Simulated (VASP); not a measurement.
Al4P4CO: single point with PBE+D3(BJ)

System: Al4P4CO, a slab with vacuum.

```
Al P C O
1.0
     7.85371    0.00000    0.00000
    -3.92686    6.80152    0.00000
     0.00000    0.00000   18.00177
Al P C O
4 4 1 1
Direct
  0.16667 0.33333 0.22220
  0.16667 0.83333 0.22220
  0.66667 0.33333 0.22220
  0.66667 0.83333 0.22220
  0.33333 0.16667 0.22230
  0.33333 0.66667 0.22230
  0.83333 0.16667 0.22230
  0.83333 0.66667 0.22230
  0.50000 0.00000 0.16443
  0.50000 0.00000 0.22887
```

| Property | Result |
| --- | --- |
| Program | VASP 6.6.1 |
| Task | single point |
| Functional | PBE |
| Dispersion | D3(BJ) |
| Potentials or basis | VASP PAW PBE potentials, release 64 (Al, P, C, O) |
| Cutoff | 520 eV |
| k mesh | 6 × 6 × 1 |
| Occupations | gaussian, width 0.05 eV |
| Spin | no spin polarisation |
| Dipole correction | yes |
| Further INCAR settings | ALGO = Normal; EDIFF = 1e-06; NBANDS = 32; NELMDL = -8 |

| Item | Value |
| --- | --- |
| Largest force | 6.789 eV/Å |
| Band gap on the k mesh | 1.47 eV (least direct gap 1.64 eV) |
| Dispersion energy per atom | -0.122 eV |

Forces in eV/Å, atoms in the order of the input:
```
Al   0.000  0.000  0.116
Al  -0.782 -0.452  0.036
Al   0.000  0.903  0.036
Al   0.782 -0.452  0.036
P   -2.453  1.416 -0.017
P    0.000 -2.833 -0.017
P    2.453  1.416 -0.017
P    0.000  0.000  0.012
C    0.000  0.000 -6.789
O    0.000  0.000  6.604
```

Levels at points of the mesh, in eV from the valence-band top:
```
           k point  band 18  band 19  band 20  band 21  band 22  band 23  band 24  band 25
(0.00, 0.00, 0.00)    -1.00    -0.34    -0.34    -0.01     2.01     2.01     2.50     2.50
(0.50, 0.00, 0.00)    -1.07    -0.64    -0.01     0.00     1.64     2.34     3.30     3.71
```

Run time: 7.2 min on 1 thread of Intel(R) Xeon(R) 6975P-C (Granite Rapids) (shared host), peak memory 1.1 GiB.
